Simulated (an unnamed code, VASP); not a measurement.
**Two plane-wave programs on Na**

```
Na
1.0
    -2.02945    2.02945    2.02945
     2.02945   -2.02945    2.02945
     2.02945    2.02945   -2.02945
Na
1
Direct
  0.00000 0.00000 0.00000
```

Alike in both runs: functional LDA; k mesh 20 × 20 × 20; occupations fermi-dirac, width 0.15 eV; no spin polarisation.

The unnamed code relaxed the structure, and its values are those at the end. VASP's run is a single point on that final structure, the one shown.

```csv
,VASP,unnamed code
version,VASP 6.6.1,unnamed code
potentials or method,"VASP PAW LDA potentials, release 64 (Na_pv), cutoff 520 eV","scalar-relativistic, plane waves, PAW"
valence electrons in the cell,7,9
```

```csv
,VASP,unnamed code,unnamed code less VASP
gap on the k mesh at the Fermi level (eV),none,none,-
pressure (GPa),-0.2,0.0,+0.20
```

LDA's correlation is that of Perdew and Zunger in VASP and of Perdew and Wang (1992) in the unnamed code. A gap of «none» marks a metal or a gap that the smearing closes. VASP's potentials hold 7 valence electrons a cell and the unnamed code's 9, so a difference there can come from the potentials and not from the codes.

How long it took:

- unnamed code: 3.7 s of wall time on 4 threads of an Arm Neoverse V2, started by `dft run input.yaml --threads 4 --pin off --max-ram 10240MiB --backend cpu --events-out ev --progress --plain --runs-dir out`.

Each run was timed once on a shared host, so it is rough. The unnamed code's time covers its whole relaxation, of 4 steps. The unnamed code was a development build.
